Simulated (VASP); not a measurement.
Wanted: the native input for a VASP 6.6.1 run.

```
Task                   : single point
Functional             : r2SCAN
Potentials or basis    : VASP PAW PBE potentials, release 64 (B, N)
Cutoff                 : 580 eV
k mesh                 : 12 × 12 × 1
Occupations            : gaussian, width 0.02 eV
Spin                   : no spin polarisation
Dipole correction      : yes
Further INCAR settings : ALGO = Normal; EDIFF = 1e-06; NBANDS = 11
```

The system is BN, a slab with vacuum.

```xyz
2
Lattice="2.4570 0.0000 0.0000 -1.2285 2.1278 0.0000 0.0000 0.0000 28.0000" Properties=species:S:1:pos:R:3 pbc="T T T"
B     0.0000    1.4185   14.0715
N     1.2285    0.7093   13.9285
```

One way to write it, as run:

POSCAR

```
BN
1.0
    2.4570000000      0.0000000000      0.0000000000
   -1.2285000000      2.1278244171      0.0000000000
    0.0000000000      0.0000000000     28.0000000000
B N
1 1
Direct
    0.3333333333      0.6666666667      0.5025535714
    0.6666666667      0.3333333333      0.4974464286
```

INCAR.step1

```
  PREC = Accurate
  ENCUT = 580
  ISMEAR = 0
  SIGMA = 0.02
  LREAL = F
  LASPH = T
  NELM = 120
  LDIPOL = T
  IDIPOL = 3
  DIPOL = 0.5 0.5 0.500
  NBANDS = 11
  GGA = PE
  ALGO = Normal
  EDIFF = 1E-5
  LWAVE = T
  LCHARG = F
  GGA_COMPAT = F
  NELMDL = -8
```

INCAR.step2

```
  PREC = Accurate
  ENCUT = 580
  EDIFF = 1E-6
  ISMEAR = 0
  SIGMA = 0.02
  LREAL = F
  LASPH = T
  NELM = 120
  ALGO = Normal
  ISIF = 2
  LWAVE = F
  LCHARG = T
  LDIPOL = T
  IDIPOL = 3
  DIPOL = 0.5 0.5 0.500
  METAGGA = R2SCAN
  LMIXTAU = T
  LELF = T
  LVHAR = T
  LVACPOTAV = T
  NBANDS = 11
  ISTART = 1
  GGA_COMPAT = F
```

KPOINTS

```
regular mesh
0
Gamma
  12 12 1
```

Potentials or basis: VASP PAW PBE potentials, release 64 (B, N).

Command:

```sh
$ cat potpaw_PBE.64/B/POTCAR potpaw_PBE.64/N/POTCAR > POTCAR
$ cp INCAR.step1 INCAR
$ mpirun -np 1 vasp_std > vasp.out
$ cp INCAR.step2 INCAR
$ mpirun -np 1 vasp_std > vasp.out
```

It gave:

```yaml
Largest_force: 2.169 eV/Å
Band_gap_on_the_k_mesh: 4.73 eV, indirect (least direct gap 5.41 eV)
Ionisation_potential_of_the_upper_face: 5.35 eV
```

Caveat: the PAW data sets were made with another functional, which shifts forces and pressure a little.

Run time: 110 s on 1 thread of AMD EPYC 9R45 96-Core Processor (Zen 5), with other jobs on the host, peak memory 0.29 GiB.
